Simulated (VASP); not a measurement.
The system is HgTe.

```
Hg Te
1.0
     2.99252   -3.46693    0.00000
     2.99252    3.46693    0.00000
     0.00000    0.00000    5.79816
Hg Te
2 2
Direct
  0.34305 0.65695 0.75000
  0.65695 0.34305 0.25000
  0.78481 0.21519 0.75000
  0.21519 0.78481 0.25000
```

| Property | Result |
| --- | --- |
| Program | VASP 6.6.1 |
| Task | relaxation of cell and atoms |
| Functional | PBEsol |
| Potentials or basis | VASP PAW PBE potentials, release 64 (Hg, Te) |
| Cutoff | 500 eV |
| k mesh | 4 × 4 × 3 |
| Occupations | fermi-dirac, width 0.05 eV |
| Spin | no spin polarisation |

At the start: pressure -3.0 GPa; volume 30.08 Å³/atom.

Task: Where does the relaxation end?

Result: Over 17 steps the energy falls by 35.9 meV/atom and the volume is 27.18 Å³/atom (-9.6 %); space group Cmcm (No. 63, to 0.1 Å) before and after.

The path:
```
step  energy change (eV)  largest force (eV/Å)  pressure (GPa)  volume (Å³)
   1              0.0000                0.0284           -2.98       120.31
   2             -0.0696                0.2903            1.05       110.83
   3             -0.0765                0.2268           -0.01       112.87
   4             -0.0818                0.2257            0.01       112.58
   5             -0.0972                0.2169            0.04       111.73
   6             -0.1218                0.1671            0.18       110.02
   7             -0.1193                0.0363            0.99       106.59
   8             -0.1305                0.1130            0.45       108.55
   9             -0.1369                0.0512           -0.25       109.66
  10             -0.1373                0.0348           -0.47       110.04
  11             -0.1413                0.0380           -0.08       109.31
  12             -0.1413                0.0397           -0.04       109.25
  13             -0.1419                0.0385            0.03       109.00
  14             -0.1425                0.0369            0.16       108.56
  15             -0.1429                0.0309            0.05       108.67
  16             -0.1432                0.0220           -0.11       108.84
  17             -0.1434                0.0192           -0.08       108.72
```

Final structure:
```xyz
4
Lattice="2.9574 -3.3265 0.0000 2.9574 3.3265 0.0000 0.0000 0.0000 5.5256" Properties=species:S:1:pos:R:3 pbc="T T T"
Hg    2.9574    1.0558    4.1442
Hg    2.9574   -1.0558    1.3814
Te    2.9574   -2.1304    4.1442
Te    2.9574    2.1304    1.3814
```

Caveat: the k points lie up to 0.38 Å⁻¹ apart in the final cell, too coarse for converged energies and pressures of a metal; the PAW data sets were made with another functional, which shifts forces and pressure a little.

Run time: the PBEsol cell relaxation behind this (4 atoms in its input) took 4.8 min of wall time on one MPI rank of Intel Xeon 8481C. The command was `mpirun -np 1 vasp_std > vasp.out`. The host was shared with other jobs.
